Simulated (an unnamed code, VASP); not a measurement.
# NbCd3 in VASP and in the unnamed code

```xyz
4
Lattice="4.2977 0.0000 0.0000 0.0000 4.2977 0.0000 0.0000 0.0000 4.2977" Properties=species:S:1:pos:R:3 pbc="T T T"
Cd    2.1488    2.1488    0.0000
Cd    2.1488    0.0000    2.1488
Cd    0.0000    2.1488    2.1488
Nb    0.0000    0.0000    0.0000
```

Alike in both runs: task single point; functional PBEsol; k mesh 6 × 6 × 6; occupations fermi-dirac, width 0.05 eV; no spin polarisation.

|  | VASP | unnamed code |
| --- | --- | --- |
| version | VASP 6.6.1 | unnamed code |
| potentials or method | VASP PAW PBE potentials, release 64 (Cd, Nb_sv) | unnamed-code PAW |
| plane-wave cutoff (eV) | 520 | 420 |
| valence electrons in the cell | 49 | 73 |

The unnamed code gave:

- gap on the k mesh at the Fermi level (eV): none
- pressure (GPa): -4.6

**Question.** Which values does VASP return?

**Answer.** gap on the k mesh at the Fermi level (eV): none; pressure (GPa): -4.2.

VASP's potentials were made for PBE, not for PBEsol. A gap of «none» marks a metal or a gap that the smearing closes. VASP's potentials hold 49 valence electrons a cell and the unnamed code's 73, so a difference there can come from the potentials and not from the codes.

Cost of the runs:

|  | VASP | unnamed code |
| --- | --- | --- |
| wall time | not given | 1.8 s |
| run on | 1 core | 2 threads |
| processor | Intel Xeon Platinum 8488C (Sapphire Rapids) | Intel Xeon Platinum 8375C (Ice Lake) |
| launch command | `mpirun -np 1 vasp_std > vasp.out` | `dft run input.yaml --threads 2 --pin off --max-ram 5632MiB --backend cpu --events-out ev --progress --plain --runs-dir out` |

Each time is that of a single run on a host shared with other jobs, which can slow it. A run may also have computed things that aren't shown. The unnamed code was a development build. These times show the scale of the cost.
